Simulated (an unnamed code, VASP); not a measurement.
# Ca2TeSe: VASP beside the unnamed code

```xyz
4
Lattice="4.3668 0.0000 0.0000 0.0000 4.3668 0.0000 0.0000 0.0000 6.1749" Properties=species:S:1:pos:R:3 pbc="T T T"
Se    0.0000    0.0000    0.0000
Ca    0.0000    0.0000    3.0874
Ca    2.1834    2.1834    0.0000
Te    2.1834    2.1834    3.0874
```

Alike in both runs: task single point; functional PBE; k mesh 6 × 6 × 4; non-collinear spin, spin-orbit coupling.

```csv
,VASP,unnamed code
version,VASP 6.6.1,unnamed code
potentials or method,"VASP PAW PBE potentials, release 64 (Se, Ca_sv, Te)","plane waves, PAW"
plane-wave cutoff (eV),520,420
occupations,"gaussian, width 0.01 eV",fixed
valence electrons in the cell,32,52
```

|  | VASP | unnamed code | unnamed code less VASP |
| --- | --- | --- | --- |
| pressure (GPa) | 0.5 | 0.4 | -0.14 |

VASP's potentials hold 32 valence electrons a cell and the unnamed code's 52, so a difference there can come from the potentials and not from the codes. The unnamed code's warnings: metallic iterate.

Time and hardware:

- unnamed code: 56 s of wall time on 2 threads (processor not recorded), started by `dft run input.yaml --threads 2 --pin off --max-ram 2211MiB --backend cpu --events-out ev --progress --plain --runs-dir out`.

Each run was timed once on a shared host, so it is rough. A run may also have computed things that aren't shown. The unnamed code was a development build.
